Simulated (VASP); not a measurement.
# MgZn4Te (F-43m) in VASP: relaxation of cell and atoms with PBE

Aim: the relaxation of cell and atoms of MgZn4Te with PBE.

All numbers are computed with VASP 6.6.1; they aren't measurements. Logs are shortened: lines on timing, memory, paths and dates and some standing lists are left out, and cuts for length are marked.

## 1. The cell of the first run

Symmetry: F-43m, No. 216, cubic system. Conventional cell: a = 7.636 Å, b = 7.636 Å, c = 7.636 Å, α = 90.00°, β = 90.00°, γ = 90.00°. Mg (site symmetry -43m) has 12 Zn at 3.17 Å and 4 Te at 3.31 Å within 4.2 Å. Within 3.6 Å of Zn (site symmetry 3m) lie 6 Zn at 2.70 Å and 3 Te at 3.17 Å and 3 Mg at 3.17 Å. Te (site symmetry -43m) has 12 Zn at 3.17 Å and 4 Mg at 3.31 Å within 4.2 Å.

The cell was generated, and may not be a known phase.

## 2. Relaxation of cell and atoms, PBE

Contents of INCAR:

```
SYSTEM = MgZn4Te
ALGO = Fast ; EDIFF = 1E-6
EDIFFG = -0.01 ; ENCUT = 600
GGA = PE ; IBRION = 2
ISIF = 3 ; ISMEAR = 0
LASPH = .True. ; LCHARG = .False.
LREAL = .False. ; LWAVE = .False.
NELM = 80 ; NSW = 100
PREC = Accurate ; SIGMA = 0.1
```

Contents of KPOINTS:

```
k-points
0
Gamma
  8 8 8
  0 0 0
```

Contents of POSCAR:

```
MgZn4Te
1.0
    0.0000000000      3.8180040300      3.8180040300
    3.8180040300      0.0000000000      3.8180040300
    3.8180040300      3.8180040300      0.0000000000
Mg Zn Te
1 4 1
Direct
    0.2500000000      0.2500000000      0.2500000000
    0.6251497400      0.6251497400      0.1245507900
    0.6251497400      0.6251497400      0.6251497400
    0.1245507900      0.6251497400      0.6251497400
    0.6251497400      0.1245507900      0.6251497400
    0.0000000000      0.0000000000      0.0000000000
```

Potentials or basis: VASP PAW PBE potentials, release 64 (Mg, Zn, Te).

Launch:

```sh
$ cat potpaw_PBE.64/Mg/POTCAR potpaw_PBE.64/Zn/POTCAR potpaw_PBE.64/Te/POTCAR > POTCAR
$ mpirun -np 1 vasp_std > vasp.out
```

OUTCAR:

```text
SYSTEM = MgZn4Te
   EDIFF = 1E-6
   EDIFFG = -0.01
   ENCUT = 600
   GGA = PE
   IBRION = 2
   ISIF = 3
   ISMEAR = 0
   LASPH = .True.
   LREAL = .False.
   NELM = 80
   NSW = 100
   PREC = Accurate

 ion  position               nearest neighbor table
   1  0.250  0.250  0.250-   4 3.17   5 3.17   2 3.17   4 3.17   2 3.17   5 3.17   3 3.17   3 3.17
                             3 3.17   2 3.17   4 3.17   5 3.17   6 3.31   6 3.31   6 3.31   6 3.31
   2  0.625  0.625  0.125-   3 2.70   4 2.70   5 2.70   3 2.70   5 2.70   4 2.70   6 3.17   6 3.17
                             6 3.17   1 3.17   1 3.17   1 3.17
   3  0.625  0.625  0.625-   2 2.70   4 2.70   5 2.70   2 2.70   5 2.70   4 2.70   6 3.17   6 3.17
                             6 3.17   1 3.17   1 3.17   1 3.17
   4  0.125  0.625  0.625-   2 2.70   3 2.70   5 2.70   3 2.70   2 2.70   5 2.70   6 3.17   6 3.17
                             6 3.17   1 3.17   1 3.17   1 3.17
   5  0.625  0.125  0.625-   2 2.70   3 2.70   4 2.70   2 2.70   3 2.70   4 2.70   6 3.17   6 3.17
                             6 3.17   1 3.17   1 3.17   1 3.17
   6  0.000  0.000  0.000-   4 3.17   5 3.17   2 3.17   3 3.17   3 3.17   3 3.17   5 3.17   4 3.17
                             5 3.17   2 3.17   2 3.17   4 3.17   1 3.31   1 3.31   1 3.31   1 3.31

  LATTYP: Found a face centered cubic cell.
 ALAT       =     7.6360080600

  Lattice vectors:

 A1 = (   0.0000000000,   3.8180040300,   3.8180040300)
 A2 = (   3.8180040300,   0.0000000000,   3.8180040300)
 A3 = (   3.8180040300,   3.8180040300,   0.0000000000)

Analysis of symmetry for initial positions (statically):
=====================================================================
 Subroutine PRICEL returns:
 Original cell was already a primitive cell.

 Routine SETGRP: Setting up the symmetry group for a
 face centered cubic supercell.

 Subroutine GETGRP returns: Found 24 space group operations
 (whereof 24 operations were pure point group operations)
 out of a pool of 48 trial point group operations.

The static configuration has the point symmetry T_d .

Analysis of symmetry for dynamics (positions and initial velocities):
=====================================================================
 Subroutine PRICEL returns:
 Original cell was already a primitive cell.

 Routine SETGRP: Setting up the symmetry group for a
 face centered cubic supercell.

 Subroutine GETGRP returns: Found 24 space group operations
 (whereof 24 operations were pure point group operations)
 out of a pool of 48 trial point group operations.

The dynamic configuration has the point symmetry T_d .

 Subroutine INISYM returns: Found 24 space group operations
 (whereof 24 operations are pure point group operations),
 and found     1 'primitive' translations

----------------------------------------------------------------------------------------

                                     Primitive cell

  volume of cell :     111.3113

  direct lattice vectors                    reciprocal lattice vectors
     0.000000000  3.818004030  3.818004030    -0.130958479  0.130958479  0.130958479
     3.818004030  0.000000000  3.818004030     0.130958479 -0.130958479  0.130958479
     3.818004030  3.818004030  0.000000000     0.130958479  0.130958479 -0.130958479

  length of vectors
     5.399473080  5.399473080  5.399473080     0.226826739  0.226826739  0.226826739

  position of ions in fractional coordinates (direct lattice)
     0.250000000  0.250000000  0.250000000
     0.625149740  0.625149740  0.124550790
     0.625149740  0.625149740  0.625149740
     0.124550790  0.625149740  0.625149740
     0.625149740  0.124550790  0.625149740
     0.000000000  0.000000000  0.000000000

  ion indices of the primitive-cell ions
   primitive index   ion index
                 1           1
                 2           2
                 3           3
                 4           4
                 5           5
                 6           6

----------------------------------------------------------------------------------------

 KPOINTS: k-points

Automatic generation of k-mesh.
 Grid dimensions read from file:
 generate k-points for:    8    8    8

 Generating k-lattice:

  Cartesian coordinates                     Fractional coordinates (reciprocal lattice)
    -0.016369810  0.016369810  0.016369810     0.125000000  0.000000000  0.000000000
     0.016369810 -0.016369810  0.016369810     0.000000000  0.125000000  0.000000000
     0.016369810  0.016369810 -0.016369810     0.000000000  0.000000000  0.125000000

  Length of vectors
     0.028353342  0.028353342  0.028353342

  Shift w.r.t. Gamma in fractional coordinates (k-lattice)
     0.000000000  0.000000000  0.000000000

 Subroutine IBZKPT returns following result:
 ===========================================

 Found     29 irreducible k-points:

 Following reciprocal coordinates:
            Coordinates               Weight
  0.000000  0.000000  0.000000      1.000000
  0.125000  0.000000  0.000000      8.000000
  0.250000  0.000000  0.000000      8.000000
  0.375000  0.000000  0.000000      8.000000
  0.500000  0.000000  0.000000      4.000000
  0.125000  0.125000  0.000000      6.000000
[... 16 lines left out ...]
  0.500000  0.250000  0.125000     48.000000
 -0.375000  0.250000  0.125000     24.000000
 [... further k-points ...]
   k-points           NKPTS =     29   k-points in BZ     NKDIM =     29   number of bands    NBANDS=     33
   number of dos      NEDOS =    301   number of ions     NIONS =      6
   total plane-waves  NPLWV = 110592
   dimension x,y,z NGX =    48 NGY =   48 NGZ =   48
   dimension x,y,z NGXF=    96 NGYF=   96 NGZF=   96
   ions per type =               1   4   1
   NGX,Y,Z   is equivalent  to a cutoff of  14.78, 14.78, 14.78 a.u.
   NGXF,Y,Z  is equivalent  to a cutoff of  29.56, 29.56, 29.56 a.u.
 SYSTEM =  MgZn4Te
   PREC   = accura    normal or accurate (medium, high low for compatibility)
   ISTART =      0    job   : 0-new  1-cont  2-samecut
   ICHARG =      2    charge: 1-file 2-atom 10-const
   ISPIN  =      1    spin polarized calculation?
   LNONCOLLINEAR =      F non collinear calculations
   LSORBIT =      F    spin-orbit coupling
   LASPH  =      T    aspherical Exc in radial PAW
   ENCUT  =  600.0 eV  44.10 Ry    6.64 a.u.  10.78 10.78 10.78*2*pi/ulx,y,z
   NELM   =     80;   NELMIN=  2; NELMDL= -5     # of ELM steps
   EDIFF  = 0.1E-05   stopping-criterion for ELM
   LREAL  =      F    real-space projection
   EDIFFG = -.1E-01   stopping-criterion for IOM
   NSW    =    100    number of steps for IOM
   IBRION =      2    ionic relax: 0-MD 1-quasi-New 2-CG
   NFREE  =      1    steps in history (QN), initial steepest desc. (CG)
   ISIF   =      3    stress and relaxation
   ISYM   =      2    0-nonsym 1-usesym 2-fastsym
   POTIM  = 0.5000    time-step for ionic-motion
   TEBEG  =    0.0;   TEEND  =   0.0 temperature during run
   PSTRESS=    0.0 pullay stress
   NELECT =      56.0000    total number of electrons
   NUPDOWN=      -1.0000    fix difference up-down
   EMIN   =  10.00;   EMAX   =-10.00  energy-range for DOS
   EFERMI =   0.00;   METHOD = LEGACY
   ISMEAR =     0;   SIGMA  =   0.10  broadening in eV -4-tet -1-fermi 0-gaus
   EFERMI_NEDOS =   21; number of points for ismear=-14 and -15
   IALGO  =     68    algorithm
   IMIX   =      4    mixing-type and parameters
     AMIX     =   0.40;   BMIX     =  1.00
     AMIX_MAG =   1.60;   BMIX_MAG =  1.00
  volume/ion in A,a.u.               =      18.55       125.19
  Fermi-wavevector in a.u.,A,eV,Ry     =   1.302040  2.460500 23.066082  1.695309
  Thomas-Fermi vector in A             =   2.433135
   LORBIT       =      0    0 simple, 1 ext, 2 COOP (PROOUT), +10 PAW based schemes
   GGA     = PE    functional components
   LHFCALC =     F    Hartree Fock is set to
   AEXX    =    0.0000 exact exchange contribution
   IVDW    =     0    specifies the selected vdW correction
   LEPSILON=     F    determine dielectric tensor
   LRPA    =     F    only Hartree local field effects (RPA)
 conjugate gradient relaxation of ions
 non-spin polarized calculation
 RMM-DIIS sequential band-by-band and
 Gauss-broadening in eV      SIGMA  =   0.10
  energy-cutoff  :      600.00
  volume of cell :      111.31
 maximum number of plane-waves:      3733
 NGX is ok and might be reduce to    48

--------------------------------------- Ionic step        1  -------------------------------------------

 number of electron      55.9999967 magnetization

 Free energy of the ion-electron system (eV)
  ---------------------------------------------------
  ext. energy  EPLUGINS =         0.00000000
  ---------------------------------------------------
  free energy    TOTEN  =        -8.61778161 eV

  energy without entropy =       -8.60490112  energy(sigma->0) =       -8.61134136

------------------------ aborting loop because EDIFF is reached ----------------------------------------

  FORCE on cell =-STRESS in cart. coord.  units (eV):
  Direction    XX          YY          ZZ          XY          YZ          ZX
  --------------------------------------------------------------------------------------
  -------------------------------------------------------------------------------------
  Total        0.6190534      0.6190534      0.6190534     -0.0000000      0.0000000      0.0000000
  in kB        8.9104483      8.9104483      8.9104483     -0.0000000      0.0000000      0.0000000
  external PRESSURE =       8.9104483 kB  Pullay stress =       0.0000000 kB
[... 101 lines left out ...]
  FREE ENERGIE OF THE ION-ELECTRON SYSTEM (eV)
  ---------------------------------------------------
  free  energy   TOTEN  =        -8.6344901407 eV

  energy  without entropy=       -8.6214555757  energy(sigma->0) =       -8.62797286

[... ionic steps 4 to 13 ...]

--------------------------------------- Ionic step       14  -------------------------------------------

 number of electron      55.9999994 magnetization

------------------------ aborting loop because EDIFF is reached ----------------------------------------

  FORCE on cell =-STRESS in cart. coord.  units (eV):
  Direction    XX          YY          ZZ          XY          YZ          ZX
  --------------------------------------------------------------------------------------
  -------------------------------------------------------------------------------------
  Total        0.0528144      0.0528144      0.0528144     -0.0000000      0.0000000     -0.0000000
  in kB        0.7433251      0.7433251      0.7433251     -0.0000000      0.0000000     -0.0000000
  external PRESSURE =       0.7433251 kB  Pullay stress =       0.0000000 kB
[... 65 lines left out ...]
  energy  without entropy=       -8.6220831233  energy(sigma->0) =       -8.62860142

--------------------------------------- Ionic step       16  -------------------------------------------

 number of electron      55.9999995 magnetization

 Free energy of the ion-electron system (eV)
  ---------------------------------------------------
  ext. energy  EPLUGINS =         0.00000000
  ---------------------------------------------------
  free energy    TOTEN  =        -8.63513864 eV

  energy without entropy =       -8.62208661  energy(sigma->0) =       -8.62861263

 E-fermi :   4.4110     XC(G=0): -10.4937

 val. band max:        4.3742204919   @ k =  -0.3750   0.3750   0.0000
 cond. band min:       4.4358915934   @ k =   0.3750   0.0000   0.0000
 fundamental gap:      0.0616711015
 Fermi energy:         4.4110020804

 k-point     1 :       0.0000    0.0000    0.0000
  band No.  band energies     occupation
      1      -8.1191      2.00000
      2      -4.2292      2.00000
      3      -3.6210      2.00000
      4      -3.6210      2.00000
      5      -3.6210      2.00000
      6      -3.4404      2.00000
[... 853 lines left out ...]
     32       7.4404      0.00000
     33       8.5641      0.00000

 [... further k-points ...]
[... 5 lines left out ...]
  --------------------------------------------------------------------------------------
  -------------------------------------------------------------------------------------
  Total       -0.0139895     -0.0139895     -0.0139895     -0.0000000      0.0000000      0.0000000
  in kB       -0.1966827     -0.1966827     -0.1966827     -0.0000000      0.0000000      0.0000000
  external PRESSURE =      -0.1966827 kB  Pullay stress =       0.0000000 kB
[... 21 lines left out ...]
  FREE ENERGIE OF THE ION-ELECTRON SYSTEM (eV)
  ---------------------------------------------------
  free  energy   TOTEN  =        -8.6351386374 eV

  energy  without entropy=       -8.6220866128  energy(sigma->0) =       -8.62861263

 reached required accuracy - stopping structural energy minimisation
```

Run time: 40 min. Hardware: 1 thread of Intel Xeon Platinum 8375C at 2.90GHz (Ice Lake), shared host; peak memory 0.41 GiB.

Results:

```yaml
Free_energy: -8.6351 eV
Relaxed_volume: 18.99 Å³/atom
Relaxed_cell: a = 5.442 Å, b = 5.442 Å, c = 5.442 Å, α = 60.00°, β = 60.00°, γ = 60.00°
Space_group_after_relaxing_to_0.1_Å: F-43m (No. 216)
Energy_gained_by_relaxing: 2.9 meV/atom
Ionic_steps: 16
Pressure_after_relaxing: 0.0 GPa
Largest_force_after_relaxing: 0.005 eV/Å
Band_gap_on_the_k_mesh: zero (bands 28 and 29 overlap by 2.03 eV)
```

Forces on the atoms (eV/Å):
```
Mg   0.000  0.000  0.000
Zn   0.003  0.003 -0.003
Zn  -0.003 -0.003 -0.003
Zn  -0.003  0.003  0.003
Zn   0.003 -0.003  0.003
Te   0.000  0.000  0.000
```

The path:
```csv
step,energy change (eV),largest force (eV/Å),pressure (GPa),volume (Å³)
1,0.0000,0.1993,0.89,111.31
2,-0.0146,0.0902,0.49,112.98
3,-0.0167,0.0519,0.14,113.61
4,-0.0159,0.0196,-0.41,114.88
5,-0.0172,0.0226,-0.08,114.12
6,-0.0172,0.0183,-0.05,114.18
7,-0.0168,0.0006,-0.28,114.53
8,-0.0172,0.0172,-0.37,114.24
9,-0.0170,0.0061,0.22,113.41
10,-0.0173,0.0124,-0.02,113.93
11,-0.0173,0.0110,-0.03,113.87
12,-0.0173,0.0076,0.11,113.64
13,-0.0173,0.0118,0.05,113.80
14,-0.0173,0.0117,0.07,113.84
15,-0.0173,0.0118,0.05,113.86
16,-0.0174,0.0050,-0.02,113.96
```

Final structure:
```
CELL_PARAMETERS angstrom
0.00000 3.84803 3.84803
3.84803 0.00000 3.84803
3.84803 3.84803 0.00000
ATOMIC_POSITIONS crystal
Mg 0.25000 0.25000 0.25000
Zn 0.62381 0.62381 0.12858
Zn 0.62381 0.62381 0.62381
Zn 0.12858 0.62381 0.62381
Zn 0.62381 0.12858 0.62381
Te 0.00000 0.00000 0.00000
```

Caveat: spin-orbit coupling is left out, which moves the levels of the heavy elements.

The gap in the log of VASP goes by the Fermi energy; the results here count the filled bands.